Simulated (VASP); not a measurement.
# Ag7Sn5 in VASP: notebook

Runs on Ag7Sn5. Level: PBE. Tasks: single point.

All numbers are computed with VASP 6.6.1; they aren't measurements. Logs are shortened: lines on timing, memory, paths and dates and some standing lists are left out, and cuts for length are marked.

## 1. The cell of the first run

The cell holds a disordered packing, 24 atoms: a = 8.521 Å, b = 8.772 Å, c = 7.249 Å, α = 97.98°, β = 98.56°, γ = 85.26°.

## 2. Single point, PBE

The input, INCAR:

```
  ALGO = Normal
  EDIFF = 1E-6
  ENCUT = 520
  GGA = PE
  ISIF = 2
  ISMEAR = 0
  ISYM = 0
  LASPH = T
  LCHARG = T
  LELF = T
  LREAL = Auto
  LVHAR = T
  LWAVE = F
  NBANDS = 165
  NELM = 80
  PREC = Accurate
  SIGMA = 0.1
```

The input, KPOINTS:

```
Automatic mesh
0
Gamma
  2 2 2
  0.5 0.5 0.5
```

The input, POSCAR:

```
Ag7Sn5
1.0
    8.4942701312      0.3277801473     -0.5833703141
    0.3548407176      8.7494608428     -0.5149701377
   -0.5664432726     -0.5623951762      7.2052192260
Ag Sn
14 10
Direct
    1.0083924723      0.6925796970      0.9214627129
    0.7617364078      0.6627923306      0.1524232837
    0.7233247444      0.8916240400      0.4692003759
    0.1165081178      1.0738081007      0.0655849155
    0.3724778842      0.8847763676      0.5119383643
    0.2936733765      0.6405340956      0.7129283020
    0.4584426132      0.0825470112      0.2633120970
    0.0523666198      0.8278663791      0.3014826690
    0.7633111628      0.4635799479      0.7952088483
    0.7783794348      0.0061456649      0.1360327410
    0.5630122142      0.5971162374      0.4302909208
    0.8925989847      0.3375602858      0.1420172955
    0.0991666628      0.3508122548      0.8245839750
    0.0817358999      0.9086211855      0.6924697930
    0.4993501630      0.4348296382      1.0179333920
    0.8218856186      0.1171410918      0.7945304731
    0.1816441244      0.5045689638      0.2137447163
    0.3794822812      0.3445214837      0.5428541203
    0.3835986689      0.0980411483      0.8618950348
    0.0825224186      0.1515119668      0.4596401165
    0.9375034682      0.5944756061      0.5209510483
    0.3473266233      0.7899002969      0.0946076148
    0.7168957387      0.2667036461      0.4303753097
    0.6312106970      0.7950121420      0.8123815096
```

Potentials or basis: VASP PAW PBE potentials, release 64 (Ag, Sn_d).

Launch:

```
$ cat potpaw_PBE.64/Ag/POTCAR potpaw_PBE.64/Sn_d/POTCAR > POTCAR
$ mpirun -np 1 vasp_std > vasp.out
```

OUTCAR:

```text
EDIFF = 1E-6
   ENCUT = 520
   GGA = PE
   ISIF = 2
   ISMEAR = 0
   ISYM = 0
   LASPH = T
   LREAL = Auto
   NELM = 80
   PREC = Accurate

 ion  position               nearest neighbor table
   1  0.008  0.693  0.921-   8 2.83  14 2.85  21 2.90   2 2.92   9 2.97  17 3.00   6 3.02  13 3.05
                            22 3.11  24 3.27   4 3.52  10 3.56
   2  0.762  0.663  0.152-   3 2.87  24 2.90   9 2.92   1 2.92  11 2.96   8 2.96  12 2.97  21 2.97
                            10 3.05  15 3.08  22 3.60
   3  0.723  0.892  0.469-  10 2.86   2 2.87  16 2.93  24 2.97  11 2.98   7 3.03   5 3.06  21 3.09
                             8 3.20  14 3.24  23 3.34
   4  0.117  0.074  0.066-  14 2.87  20 2.90  12 2.92  19 2.93  16 2.98   7 3.05  22 3.05   8 3.06
                            10 3.12  13 3.17   1 3.52
   5  0.372  0.885  0.512-   7 2.88  11 2.92   6 2.93  19 2.93  14 2.95   8 2.96  24 3.00  22 3.00
                             3 3.06  20 3.28
   6  0.294  0.641  0.713-  18 2.80  14 2.85  22 2.88   5 2.93   1 3.02  21 3.18  24 3.22  15 3.26
                            11 3.26  13 3.40  17 3.66
   7  0.458  0.083  0.263-  22 2.86  23 2.86   5 2.88  19 2.90  18 2.95  10 3.00   3 3.03   4 3.05
                            20 3.67
   8  0.052  0.828  0.301-  14 2.80   1 2.83  10 2.90  20 2.93   2 2.96   5 2.96  17 2.98   4 3.06
                            21 3.06  22 3.09   3 3.20
   9  0.763  0.464  0.795-  12 2.92   2 2.92  13 2.94  23 2.94   1 2.97  15 3.00  24 3.02  16 3.04
[... 11 lines left out ...]
  15  0.499  0.435  0.018-   9 3.00   2 3.08  11 3.12  19 3.19  17 3.22   6 3.26  22 3.28  12 3.41
                            18 3.44  13 3.58  23 3.70
  16  0.822  0.117  0.795-  10 2.87  14 2.87   3 2.93  12 2.97   4 2.98   9 3.04  23 3.09  13 3.22
                            24 3.40  20 3.58
  17  0.182  0.505  0.214-  12 2.91  13 2.96   8 2.98   1 3.00  18 3.14  15 3.22  21 3.24  22 3.25
                            11 3.50   6 3.66
  18  0.379  0.345  0.543-   6 2.80   7 2.95  11 3.08  20 3.10  23 3.10  17 3.14  13 3.36  19 3.37
                            15 3.44   9 3.66
  19  0.384  0.098  0.862-   7 2.90   4 2.93   5 2.93  13 3.15  14 3.18  15 3.19  24 3.27  18 3.37
                            22 3.44  20 3.64
  20  0.083  0.152  0.460-   4 2.90  14 2.90   8 2.93  13 2.95  18 3.10  12 3.18  23 3.18   5 3.28
                            10 3.43  16 3.58  19 3.64   7 3.67
  21  0.938  0.594  0.521-   1 2.90   2 2.97   9 3.04   8 3.06   3 3.09  14 3.13  11 3.16   6 3.18
                            17 3.24  12 3.30  13 3.35  23 3.50
  22  0.347  0.790  0.095-   7 2.86   6 2.88   5 3.00   4 3.05   8 3.09   1 3.11  17 3.25  15 3.28
                            11 3.38  24 3.40  19 3.44   2 3.60  14 3.63
  23  0.717  0.267  0.430-   7 2.86  12 2.91   9 2.94  10 2.97  11 3.08  16 3.09  18 3.10  20 3.18
                             3 3.34  21 3.50  15 3.70
  24  0.631  0.795  0.812-   2 2.90   3 2.97  10 2.97   5 3.00   9 3.02  11 3.06   6 3.22  19 3.27
                             1 3.27  22 3.40  16 3.40

IMPORTANT INFORMATION: All symmetrisations will be switched off!
NOSYMM: (Re-)initialisation of all symmetry stuff for point group C_1.

----------------------------------------------------------------------------------------

[... 134 lines left out ...]
     AMIX     =   0.40;   BMIX     =  1.00
     AMIX_MAG =   1.60;   BMIX_MAG =  1.00
  volume/ion in A,a.u.               =      22.06       148.89
  Fermi-wavevector in a.u.,A,eV,Ry     =   1.345542  2.542707 24.633137  1.810485
  Thomas-Fermi vector in A             =   2.473447
   LORBIT       =      0    0 simple, 1 ext, 2 COOP (PROOUT), +10 PAW based schemes
   GGA     = PE    functional components
   LHFCALC =     F    Hartree Fock is set to
   AEXX    =    0.0000 exact exchange contribution
   IVDW    =     0    specifies the selected vdW correction
   LEPSILON=     F    determine dielectric tensor
   LRPA    =     F    only Hartree local field effects (RPA)
 non-spin polarized calculation
 Gauss-broadening in eV      SIGMA  =   0.10
  energy-cutoff  :      520.00
  volume of cell :      529.52
 maximum number of plane-waves:     14268
   NGX = 31   NGY = 33   NGZ = 27

 number of electron     293.9999998 magnetization

 Free energy of the ion-electron system (eV)
  ---------------------------------------------------
  ext. energy  EPLUGINS =         0.00000000
  ---------------------------------------------------
  free energy    TOTEN  =       -75.57354628 eV

  energy without entropy =      -75.55870586  energy(sigma->0) =      -75.56612607

 E-fermi :   7.9139     XC(G=0): -11.0121

 val. band max:        7.8190198973   @ k =  -0.2500   0.2500   0.2500
 cond. band min:       8.0142606162   @ k =  -0.2500   0.2500   0.2500
 fundamental gap:      0.1952407189
 Fermi energy:         7.9138609758

 k-point     1 :       0.2500    0.2500    0.2500
  band No.  band energies     occupation
      1     -13.8157      2.00000
      2     -13.7828      2.00000
      3     -13.7619      2.00000
      4     -13.7487      2.00000
      5     -13.7363      2.00000
      6     -13.7318      2.00000
[... 637 lines left out ...]
    158      10.0107      0.00000
    159      10.3000      0.00000
 [bands above 159 left out]

------------------------ aborting loop because EDIFF is reached ----------------------------------------

  FORCE on cell =-STRESS in cart. coord.  units (eV):
  Direction    XX          YY          ZZ          XY          YZ          ZX
  --------------------------------------------------------------------------------------
  -------------------------------------------------------------------------------------
  Total       -0.0536121      0.1374635     -0.3393755      0.4000370     -0.0803358     -0.2309159
  in kB       -0.1622161      0.4159281     -1.0268606      1.2104061     -0.2430749     -0.6986905
  external PRESSURE =      -0.2577162 kB  Pullay stress =       0.0000000 kB

 VOLUME and BASIS-vectors are now :
 -----------------------------------------------------------------------------
  energy-cutoff  :      520.00
  volume of cell :      529.52
      direct lattice vectors                 reciprocal lattice vectors
     8.494270131  0.327780147 -0.583370314     0.118508398 -0.004277493  0.008982744
     0.354840718  8.749460843 -0.514970138    -0.003840565  0.114958869  0.008671055
    -0.566443273 -0.562395176  7.205219226     0.009320536  0.007869993  0.140135306

 POSITION                                       TOTAL-FORCE (eV/Angst)
 -----------------------------------------------------------------------------------
     -0.20491      5.54422      6.27779         0.008300     -0.003757     -0.011979
      6.61924      5.96304      0.31255        -0.009732      0.010950     -0.001541
      6.19472      7.77445      2.49957         0.010188     -0.000098      0.003140
      0.97869      0.64709      0.36658         0.000603     -0.004075     -0.001842
      3.18790      7.57550      3.01570        -0.002645      0.004995     -0.004213
      2.31800      5.29964      4.63563        -0.005401      0.003583      0.008390
[... 16 lines left out ...]
      5.94036      2.32646      2.54539        -0.015584      0.015071      0.020433
      5.18361      6.70595      5.07575         0.004918     -0.003275     -0.000231
 -----------------------------------------------------------------------------------
    total drift:                               -0.000899     -0.017380     -0.003614

  FREE ENERGIE OF THE ION-ELECTRON SYSTEM (eV)
  ---------------------------------------------------
  free  energy   TOTEN  =       -75.5735462794 eV

  energy  without entropy=      -75.5587058575  energy(sigma->0) =      -75.56612607
```

stdout:

```text
POSCAR found type information on POSCAR AgSn
 POSCAR found :  2 types and      24 ions
 scaLAPACK will be used
 LDA part: xc-table for (Slater+PW92), standard interpolation
 POSCAR, INCAR and KPOINTS ok, starting setup
 FFT: planning ... GRIDC
 FFT: planning ... GRID_SOFT
 FFT: planning ... GRID
 WAVECAR not read
 entering main loop
```

Run time: 9.9 min. Hardware: 1 thread of Intel Xeon Platinum 8488C (Sapphire Rapids), shared host; peak memory 0.62 GiB.

Results:

| Quantity | Value |
| --- | --- |
| Free energy | -75.5735 eV |
| Pressure | 0.0 GPa |
| Largest force | 0.037 eV/Å |
| Band gap on the k mesh | zero (bands 147 and 148 overlap by 0.30 eV) |

Forces on the atoms (eV/Å):
```
Ag   0.008 -0.004 -0.012
Ag  -0.010  0.011 -0.002
Ag   0.010  0.000  0.003
Ag   0.001 -0.004 -0.002
Ag  -0.003  0.005 -0.004
Ag  -0.005  0.004  0.008
Ag   0.000 -0.010  0.001
Ag  -0.001 -0.006 -0.013
Ag  -0.007  0.005  0.002
Ag  -0.004  0.013  0.014
Ag  -0.012 -0.005  0.003
Ag   0.004 -0.002  0.000
Ag   0.001  0.012 -0.006
Ag   0.004 -0.009  0.006
Sn   0.004 -0.005  0.000
Sn  -0.018 -0.001 -0.012
Sn   0.021 -0.014  0.027
Sn   0.013 -0.013  0.001
Sn  -0.013  0.028 -0.017
Sn   0.022 -0.003 -0.007
Sn  -0.001 -0.018 -0.005
Sn  -0.005  0.007 -0.005
Sn  -0.016  0.015  0.020
Sn   0.005 -0.003  0.000
```

Caveat: the k points lie up to 0.44 Å⁻¹ apart; the atoms stand as in a frame of molecular dynamics; spin-orbit coupling is left out, which moves the levels of the heavy elements.

## 3. Single point, PBE

This run uses another cell than the first one, of 23.62 Å³/atom.

The input, INCAR:

```
ALGO     = Normal         # electronic algorithm
EDIFF    = 1E-6           # SCF threshold, eV
ENCUT    = 400            # plane-wave cutoff, eV
GGA      = PE             # functional
GGA_COMPAT= F            
ISIF     = 2              # what is computed and relaxed
ISMEAR   = -1             # smearing method
ISYM     = -1           
LASPH    = T              # aspherical terms in the spheres
LCHARG   = F              # write CHGCAR
LREAL    = Auto         
LWAVE    = F              # write WAVECAR
NBANDS   = 165            # bands
NELM     = 120            # most SCF steps
PREC     = Accurate       # precision mode
SIGMA    = 0.05           # smearing width, eV
```

The input, KPOINTS:

```
explicit points
1
Reciprocal
  0.25000000   0.25000000   0.25000000 1
```

The input, POSCAR:

```
Ag7Sn5
1.0
    8.3282380000     -0.0906800000      0.1941310000
   -0.0906800000      8.2169270000     -0.2378250000
    0.1941310000     -0.2378250000      8.2945030000
Ag Sn
14 10
Direct
    0.9490892000      0.7082025492      0.9695878868
    0.7179229235      0.7883132441      0.2010769665
    0.7699014140      0.9217232528      0.4990014593
    0.2029859448      0.9619182197      0.0503396450
    0.3365413409      0.9664205356      0.5457223726
    0.1843963200      0.5680604701      0.7217254535
    0.4405880882      0.2222397668      0.2333539896
    0.0889622442      0.8790945023      0.3535887950
    0.8095730368      0.5198567962      0.7433417915
    0.7609952936      0.0597732980      0.0588742698
    0.6038173079      0.5892389673      0.4663909459
    0.7775259136      0.4327256543      0.1464356690
    0.1300066431      0.2687313228      0.8590966460
    0.0720798290      0.8906439310      0.7421463906
    0.5047915752      0.4054079498      0.9061201681
    0.8629561027      0.1511124672      0.7496951645
    0.1391543372      0.4332441016      0.1565547819
    0.3991722530      0.3436545023      0.5827563054
    0.4819678602      0.0675896759      0.8455990205
    0.1302281383      0.1973947296      0.3846105165
    0.9542628419      0.5935709408      0.4162032384
    0.3872548784      0.7148078037      0.2304731205
    0.7710501600      0.2436715604      0.4336911386
    0.5174774040      0.7217804251      0.8487468175
```

Potentials or basis: VASP PAW PBE potentials, release 64 (Ag, Sn_d).

Launch:

```
$ cat potpaw_PBE.64/Ag/POTCAR potpaw_PBE.64/Sn_d/POTCAR > POTCAR
$ mpirun -np 1 vasp_std > vasp.out
```

Wall time 4.5 min (1 thread of AMD EPYC 7R13, shared host); peak memory 0.39 GiB.

The run converged. Its results:

| Property | Result |
| --- | --- |
| Free energy | -71.2268 eV |
| Pressure | 2.1 GPa |
| Largest force | 1.582 eV/Å |

Forces in eV/Å, atoms in the order of the input:
```
Ag   0.246 -0.047  0.772
Ag  -0.055 -0.848  0.184
Ag  -0.180 -0.505  0.529
Ag   0.180  0.308 -0.120
Ag   0.461  0.102 -0.046
Ag  -0.207  0.461  0.142
Ag   0.527  0.044 -0.445
Ag  -0.319 -0.383 -0.015
Ag  -0.111 -0.397 -0.558
Ag   0.093  0.602 -0.110
Ag  -0.113  0.094 -0.048
Ag  -0.285 -0.039 -0.331
Ag   0.663  0.029  0.195
Ag   0.004  0.209 -0.450
Sn   0.424 -0.816  1.287
Sn  -1.140 -0.029 -0.021
Sn   0.757  0.735 -1.092
Sn  -0.348 -0.405 -0.691
Sn   0.175 -0.318  0.124
Sn   0.219 -0.035  0.892
Sn  -0.491 -0.109  0.559
Sn  -0.615 -0.242  0.281
Sn  -0.165  0.449 -0.624
Sn   0.282  1.143 -0.416
```

Stress tensor (GPa, compression positive):
```
 0.89  0.16 -0.81
 0.16  5.22 -1.72
-0.81 -1.72  0.08
```

Levels at points of the mesh, in eV from the Fermi level:
| k point | band 144 | band 145 | band 146 | band 147 | band 148 | band 149 | band 150 | band 151 |
| --- | --- | --- | --- | --- | --- | --- | --- | --- |
| (0.25, 0.25, 0.25) | -0.77 | -0.50 | -0.45 | -0.13 | 0.13 | 0.38 | 0.70 | 0.82 |

Caveat: the atoms stand as in a frame of molecular dynamics; spin-orbit coupling is left out, which moves the levels of the heavy elements.

The gap in the log of VASP goes by the Fermi energy; the results here count the filled bands.